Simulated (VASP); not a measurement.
# Hg2S (P3m1) in VASP: a series of runs

Hg2S is run at these levels: PBEsol; tasks: single point.

Everything below comes from runs of VASP 6.6.1. Logs are shortened: lines on timing, memory, paths and dates and some standing lists are left out, and cuts for length are marked.

**1. The cell of the first run**

Symmetry: P3m1, No. 156, trigonal system. The conventional cell has a = 3.891 Å, b = 3.891 Å, c = 5.787 Å, α = 90.00°, β = 90.00°, γ = 120.00°. Within 3.3 Å of Hg (site symmetry 3m) lie 3 S at 2.50 Å and 3 Hg at 3.05 Å. Within 3.5 Å of Hg (site symmetry 3m) lie 2 S at 2.62 to 3.17 Å and 3 Hg at 3.05 Å. Within 3.3 Å of S (site symmetry 3m) lie 5 Hg at 2.50 to 3.17 Å.

**2. Single point, PBEsol (Cd replaced by Hg, lengths x 0.963, strained)**

The input, INCAR:

```
SYSTEM = Hg2S
PREC = Accurate
ENCUT = 500
EDIFF = 1E-6
ISMEAR = 0
SIGMA = 0.1
LREAL = .FALSE.
LASPH = .TRUE.
NELM = 120
ALGO = Normal
ISIF = 2
LWAVE = .FALSE.
LCHARG = .FALSE.
GGA = PS
NBANDS = 22
GGA_COMPAT = .FALSE.
```

The input, KPOINTS:

```
regular mesh
0
G
  6 6 4
  0 0 0
```

The input, POSCAR:

```
Hg2S
1.0
    3.8905394113      0.0000000000      0.0000000000
   -1.9452697057      3.3693059647      0.0000000000
    0.0000000000      0.0000000000      5.7873950247
Hg S
2 1
Direct
    0.6666666700      0.3333333300      0.5697858825
    0.3333333300      0.6666666700      0.9271940309
    0.3333333300      0.6666666700      0.3801770866
```

Potentials or basis: VASP PAW PBE potentials, release 64 (Hg, S).

Launch:

```bash
$ cat potpaw_PBE.64/Hg/POTCAR potpaw_PBE.64/S/POTCAR > POTCAR
$ mpirun -np 1 vasp_std > vasp.out
```

OUTCAR:

```text
SYSTEM = Hg2S
   PREC = Accurate
   ENCUT = 500
   EDIFF = 1E-6
   ISMEAR = 0
   LREAL = .FALSE.
   LASPH = .TRUE.
   NELM = 120
   ISIF = 2
   GGA = PS

 ion  position               nearest neighbor table
   1  0.667  0.333  0.570-   3 2.50   3 2.50   3 2.50   2 3.05   2 3.05   2 3.05
   2  0.333  0.667  0.927-   3 2.62   1 3.05   1 3.05   1 3.05   3 3.17
   3  0.333  0.667  0.380-   1 2.50   1 2.50   1 2.50   2 2.62   2 3.17

  LATTYP: Found a hexagonal cell.
 ALAT       =     3.8905394113
 C/A-ratio  =     1.4875559435

  Lattice vectors:

 A1 = (   3.8905394113,   0.0000000000,   0.0000000000)
 A2 = (  -1.9452697057,   3.3693059647,   0.0000000000)
 A3 = (   0.0000000000,   0.0000000000,   5.7873950247)

Analysis of symmetry for initial positions (statically):
=====================================================================
 Subroutine PRICEL returns:
 Original cell was already a primitive cell.

 Routine SETGRP: Setting up the symmetry group for a
 hexagonal supercell.

 Subroutine GETGRP returns: Found  6 space group operations
 (whereof  6 operations were pure point group operations)
 out of a pool of 24 trial point group operations.

The static configuration has the point symmetry C_3v.

Analysis of symmetry for dynamics (positions and initial velocities):
=====================================================================
 Subroutine PRICEL returns:
 Original cell was already a primitive cell.

 Routine SETGRP: Setting up the symmetry group for a
 hexagonal supercell.

 Subroutine GETGRP returns: Found  6 space group operations
 (whereof  6 operations were pure point group operations)
 out of a pool of 24 trial point group operations.

The dynamic configuration has the point symmetry C_3v.

 Subroutine INISYM returns: Found  6 space group operations
 (whereof  6 operations are pure point group operations),
 and found     1 'primitive' translations

----------------------------------------------------------------------------------------

                                     Primitive cell

  volume of cell :      75.8636

  direct lattice vectors                    reciprocal lattice vectors
[... 81 lines left out ...]
   ICHARG =      2    charge: 1-file 2-atom 10-const
   ISPIN  =      1    spin polarized calculation?
   LNONCOLLINEAR =      F non collinear calculations
   LSORBIT =      F    spin-orbit coupling
   LASPH  =      T    aspherical Exc in radial PAW
   ENCUT  =  500.0 eV  36.75 Ry    6.06 a.u.   7.09  7.09 10.55*2*pi/ulx,y,z
   NELM   =    120;   NELMIN=  2; NELMDL= -5     # of ELM steps
   EDIFF  = 0.1E-05   stopping-criterion for ELM
   LREAL  =      F    real-space projection
   EDIFFG = 0.1E-04   stopping-criterion for IOM
   NSW    =      0    number of steps for IOM
   IBRION =     -1    ionic relax: 0-MD 1-quasi-New 2-CG
   NFREE  =      0    steps in history (QN), initial steepest desc. (CG)
   ISIF   =      2    stress and relaxation
   ISYM   =      2    0-nonsym 1-usesym 2-fastsym
   POTIM  = 0.5000    time-step for ionic-motion
   TEBEG  =    0.0;   TEEND  =   0.0 temperature during run
   PSTRESS=    0.0 pullay stress
   NELECT =      30.0000    total number of electrons
   NUPDOWN=      -1.0000    fix difference up-down
   EMIN   =  10.00;   EMAX   =-10.00  energy-range for DOS
   EFERMI =   0.00;   METHOD = LEGACY
   ISMEAR =     0;   SIGMA  =   0.10  broadening in eV -4-tet -1-fermi 0-gaus
   EFERMI_NEDOS =   21; number of points for ismear=-14 and -15
   IALGO  =     38    algorithm
   IMIX   =      4    mixing-type and parameters
     AMIX     =   0.40;   BMIX     =  1.00
     AMIX_MAG =   1.60;   BMIX_MAG =  1.00
  volume/ion in A,a.u.               =      25.29       170.65
  Fermi-wavevector in a.u.,A,eV,Ry     =   1.201630  2.270752 19.645654  1.443915
  Thomas-Fermi vector in A             =   2.337434
   LORBIT       =      0    0 simple, 1 ext, 2 COOP (PROOUT), +10 PAW based schemes
   GGA     = PS    functional components
   LHFCALC =     F    Hartree Fock is set to
   AEXX    =    0.0000 exact exchange contribution
   IVDW    =     0    specifies the selected vdW correction
   LEPSILON=     F    determine dielectric tensor
   LRPA    =     F    only Hartree local field effects (RPA)
 non-spin polarized calculation
 Gauss-broadening in eV      SIGMA  =   0.10
  energy-cutoff  :      500.00
  volume of cell :       75.86
 maximum number of plane-waves:      1950
   NGX = 15   NGY = 15   NGZ = 21

 number of electron      29.9999996 magnetization

 Free energy of the ion-electron system (eV)
  ---------------------------------------------------
  ext. energy  EPLUGINS =         0.00000000
  ---------------------------------------------------
  free energy    TOTEN  =        -5.15982903 eV

  energy without entropy =       -5.15245065  energy(sigma->0) =       -5.15613984

 E-fermi :   2.2102     XC(G=0):  -9.8735

 val. band max:        2.1196349601   @ k =   0.5000  -0.0000   0.2500
 cond. band min:       2.2227561429   @ k =   0.1667   0.1667   0.5000
 fundamental gap:      0.1031211828
 Fermi energy:         2.2102162798

 k-point     1 :       0.0000    0.0000    0.0000
  band No.  band energies     occupation
      1     -11.4813      2.00000
      2      -5.3363      2.00000
      3      -5.3363      2.00000
      4      -5.1121      2.00000
      5      -4.9549      2.00000
      6      -4.9549      2.00000
[... 589 lines left out ...]
     21      11.2730      0.00000
     22      11.7611      0.00000

------------------------ aborting loop because EDIFF is reached ----------------------------------------

  FORCE on cell =-STRESS in cart. coord.  units (eV):
  Direction    XX          YY          ZZ          XY          YZ          ZX
  --------------------------------------------------------------------------------------
  -------------------------------------------------------------------------------------
  Total        1.5723154      1.5723154     -0.4155449     -0.0000000      0.0000000     -0.0000000
  in kB       33.2060217     33.2060217     -8.7759693     -0.0000000      0.0000000     -0.0000000
  external PRESSURE =      19.2120247 kB  Pullay stress =       0.0000000 kB

 VOLUME and BASIS-vectors are now :
 -----------------------------------------------------------------------------
  energy-cutoff  :      500.00
  volume of cell :       75.86
      direct lattice vectors                 reciprocal lattice vectors
     3.890539411  0.000000000  0.000000000     0.257033767  0.148398514  0.000000000
    -1.945269706  3.369305965  0.000000000     0.000000000  0.296797029  0.000000000
     0.000000000  0.000000000  5.787395025     0.000000000  0.000000000  0.172789311

 POSITION                                       TOTAL-FORCE (eV/Angst)
 -----------------------------------------------------------------------------------
      1.94527      1.12310      3.29758         0.000000      0.000000      0.794623
     -0.00000      2.24620      5.36604         0.000000     -0.000000      0.251120
     -0.00000      2.24620      2.20023        -0.000000      0.000000     -1.045742
 -----------------------------------------------------------------------------------
    total drift:                                0.000012     -0.000007     -0.000175

  FREE ENERGIE OF THE ION-ELECTRON SYSTEM (eV)
  ---------------------------------------------------
  free  energy   TOTEN  =        -5.1598290328 eV

  energy  without entropy=       -5.1524506452  energy(sigma->0) =       -5.15613984
```

OSZICAR:

```text
N       E                     dE             d eps       ncg     rms          rms(c)
DAV:   1     0.211665612660E+03    0.21167E+03   -0.14234E+04  1056   0.122E+03
DAV:   2     0.348265532251E+01   -0.20818E+03   -0.19690E+03  1164   0.312E+02
DAV:   3    -0.570211811944E+01   -0.91848E+01   -0.90865E+01  1272   0.660E+01
DAV:   4    -0.578373845037E+01   -0.81620E-01   -0.81588E-01  1140   0.593E+00
DAV:   5    -0.578474671739E+01   -0.10083E-02   -0.10082E-02  1260   0.668E-01    0.127E+01
DAV:   6    -0.516323768210E+01    0.62151E+00   -0.13691E+00  1406   0.132E+01    0.919E+00
DAV:   7    -0.516653058285E+01   -0.32929E-02   -0.31310E-01  1164   0.321E+00    0.344E+00
DAV:   8    -0.516072402141E+01    0.58066E-02   -0.28844E-02  1288   0.165E+00    0.393E-01
DAV:   9    -0.515983004867E+01    0.89397E-03   -0.61573E-03  1324   0.804E-01    0.136E-01
DAV:  10    -0.515983019879E+01   -0.15012E-06   -0.46706E-04  1146   0.176E-01    0.103E-01
DAV:  11    -0.515982907883E+01    0.11200E-05   -0.15484E-04  1220   0.982E-02    0.213E-02
DAV:  12    -0.515982867562E+01    0.40320E-06   -0.16285E-05  1230   0.317E-02    0.173E-02
DAV:  13    -0.515982903278E+01   -0.35715E-06   -0.23846E-06  1152   0.969E-03
   1 F= -.51598290E+01 E0= -.51561398E+01  d E =-.737839E-02
```

stdout:

```text
POSCAR found type information on POSCAR HgS
 POSCAR found :  2 types and       3 ions
 scaLAPACK will be used
 -----------------------------------------------------------------------------
|                                                                             |
|                                                                             |
|     You enforced a specific xc type in the INCAR file but a different       |
|     I HOPE YOU KNOW WHAT YOU ARE DOING!                                     |
|                                                                             |
 -----------------------------------------------------------------------------

 LDA part: xc-table for (Slater+PW92), standard interpolation
 POSCAR, INCAR and KPOINTS ok, starting setup
 FFT: planning ... GRIDC
 FFT: planning ... GRID_SOFT
 FFT: planning ... GRID
 WAVECAR not read
 entering main loop
```

Wall time 23 s (1 thread of Intel Xeon 8481C, shared host); peak memory 0.19 GiB.

Results:

```
Free energy            : -5.1598 eV
Pressure               : 1.9 GPa
Largest force          : 1.046 eV/Å
Band gap on the k mesh : zero (bands 15 and 16 overlap by 0.11 eV)
```

Forces in eV/Å, atoms in the order of the input:
```
Hg   0.000  0.000  0.795
Hg   0.000  0.000  0.251
S    0.000  0.000 -1.046
```

Caveat: the cell differs from its parent crystal (Cd replaced by Hg, lengths x 0.963, strained); semilocal functionals underestimate gaps, and a narrow one can read as zero; the PAW data sets were made with another functional, which shifts forces and pressure a little; spin-orbit coupling is left out, which moves the levels of the heavy elements.

**3. Single point, PBEsol (Cd replaced by Hg, lengths x 0.963, strained)**

The input, INCAR:

```
PREC = Accurate ; ENCUT = 500
EDIFF = 1E-6 ; ISMEAR = 0
SIGMA = 0.1 ; LREAL = F
LASPH = T ; NELM = 120
ALGO = Normal ; ISIF = 2
LWAVE = F ; LCHARG = T
GGA = PS ; LELF = T
LVHAR = T ; NBANDS = 22
GGA_COMPAT = F
```

The input, KPOINTS:

```
regular mesh
0
Gamma
  12 12 8
```

The input, POSCAR:

```
Hg2S
1.0
    3.8735898313      0.0000000000      0.0000000000
   -1.9367949156      3.3546271978      0.0000000000
    0.0000000000      0.0000000000      5.8464923340
Hg S
2 1
Direct
    0.6666666700      0.3333333300      0.6146778962
    0.3333333300      0.6666666700      0.9091617719
    0.3333333300      0.6666666700      0.3533173318
```

Potentials or basis: VASP PAW PBE potentials, release 64 (Hg, S).

Launch:

```bash
$ cat potpaw_PBE.64/Hg/POTCAR potpaw_PBE.64/S/POTCAR > POTCAR
$ mpirun -np 1 vasp_std > vasp.out
```

Run time: 2.4 min. Hardware: 1 thread of Intel Xeon (Emerald Rapids), shared host; peak memory 0.31 GiB.

It converged, with:

```yaml
Free_energy: -5.1430 eV
Pressure: -1.0 GPa
Largest_force: 1.329 eV/Å
Band_gap_on_the_k_mesh: zero (bands 15 and 16 overlap by 0.06 eV)
```

Forces in eV/Å, atoms in the order of the input:
```
Hg   0.000  0.000 -1.287
Hg   0.000  0.000  1.329
S    0.000  0.000 -0.042
```

Stress tensor (GPa, compression positive):
```
 0.86  0.00  0.00
 0.00  0.86  0.00
 0.00  0.00 -4.87
```

Levels at points of the mesh, in eV from the Fermi level:
| k point | band 12 | band 13 | band 14 | band 15 | band 16 | band 17 | band 18 | band 19 |
| --- | --- | --- | --- | --- | --- | --- | --- | --- |
| (0.00, 0.00, 0.00) | -5.48 | -3.91 | -0.10 | -0.10 | 3.10 | 5.21 | 7.55 | 7.55 |
| (0.50, 0.00, 0.00) | -4.42 | -2.71 | -2.27 | -1.01 | 0.24 | 2.97 | 5.62 | 5.91 |
| (0.00, 0.00, 0.50) | -5.50 | -0.36 | -0.02 | -0.02 | 0.53 | 5.48 | 6.97 | 6.97 |
| (0.50, 0.00, 0.50) | -3.91 | -3.72 | -1.53 | -0.61 | 1.54 | 3.03 | 4.54 | 5.45 |

Caveat: the cell differs from its parent crystal (Cd replaced by Hg, lengths x 0.963, strained); the stress differs along the axes, from -5 to 1 GPa; semilocal functionals underestimate gaps, and a narrow one can read as zero; the PAW data sets were made with another functional, which shifts forces and pressure a little; spin-orbit coupling is left out, which moves the levels of the heavy elements.

**4. Single point, PBEsol (Cd replaced by Hg, lengths x 0.963, strained)**

The input, INCAR:

```
  PREC = Accurate
  ENCUT = 500
  EDIFF = 1E-6
  ISMEAR = 0
  SIGMA = 0.1
  LREAL = False
  LASPH = True
  NELM = 120
  ALGO = Normal
  ISIF = 2
  LWAVE = False
  LCHARG = False
  GGA = PS
  NBANDS = 22
  GGA_COMPAT = False
```

The input, KPOINTS:

```
regular mesh
0
Gamma
  6 6 4
```

POSCAR is that of step 3.

Launch:

```bash
$ cat potpaw_PBE.64/Hg/POTCAR potpaw_PBE.64/S/POTCAR > POTCAR
$ mpirun -np 1 vasp_std > vasp.out
```

Run time: 29 s. Hardware: 1 thread of Intel Xeon 8481C, shared host; peak memory 0.19 GiB.

The run converged. Its results:

- Free energy: -5.1183 eV
- Pressure: -1.1 GPa
- Largest force: 1.304 eV/Å
- Band gap on the k mesh: zero (bands 15 and 16 overlap by 0.04 eV)

Forces in eV/Å, atoms in the order of the input:
```
Hg   0.000  0.000 -1.249
Hg   0.000  0.000  1.304
S    0.000  0.000 -0.055
```

Stress tensor (GPa, compression positive):
```
 0.70  0.00  0.00
 0.00  0.70  0.00
 0.00  0.00 -4.56
```

Levels at points of the mesh, in eV from the Fermi level:
| k point | band 13 | band 14 | band 15 | band 16 | band 17 | band 18 |
| --- | --- | --- | --- | --- | --- | --- |
| (0.00, 0.00, 0.00) | -3.88 | -0.08 | -0.08 | 3.12 | 5.24 | 7.58 |
| (0.50, 0.00, 0.00) | -2.69 | -2.23 | -0.99 | 0.27 | 2.99 | 5.65 |
| (0.00, 0.00, 0.50) | -0.33 | 0.00 | 0.00 | 0.56 | 5.50 | 7.00 |
| (0.50, 0.00, 0.50) | -3.69 | -1.50 | -0.59 | 1.57 | 3.06 | 4.57 |

Caveat: the cell differs from its parent crystal (Cd replaced by Hg, lengths x 0.963, strained); the stress differs along the axes, from -5 to 1 GPa; semilocal functionals underestimate gaps, and a narrow one can read as zero; the PAW data sets were made with another functional, which shifts forces and pressure a little; spin-orbit coupling is left out, which moves the levels of the heavy elements.

**5. Overview**

```csv
cell,k mesh,gap on the mesh (eV),pressure (GPa),largest force (eV/Å)
"a = 3.891, b = 3.891, c = 5.787 Å, angles 90.0, 90.0, 120.0°, 3 atoms, atomic positions A",6 × 6 × 4,none,1.9,1.05
"a = 3.874, b = 3.874, c = 5.846 Å, angles 90.0, 90.0, 120.0°, 3 atoms, atomic positions B",12 × 12 × 8,none,-1.0,1.33
"a = 3.874, b = 3.874, c = 5.846 Å, angles 90.0, 90.0, 120.0°, 3 atoms, atomic positions B",6 × 6 × 4,none,-1.1,1.30
```

Alike in all rows: task single point; level PBEsol; potentials or basis VASP PAW PBE potentials, release 64 (Hg, S); no spin polarisation; cutoff (eV) 500; smearing gaussian 0.1 eV.

Caveats: semilocal functionals underestimate gaps, and a narrow one can read as zero; the PAW data sets were made with another functional, which shifts forces and pressure a little; spin-orbit coupling is left out, which moves the levels of the heavy elements; the stress differs along the axes, from -5 to 1 GPa (at least some runs).

Total energies depend on the potentials used, so only differences within one code and one set of settings carry meaning.

The gap in the log of VASP goes by the Fermi energy; the results here count the filled bands.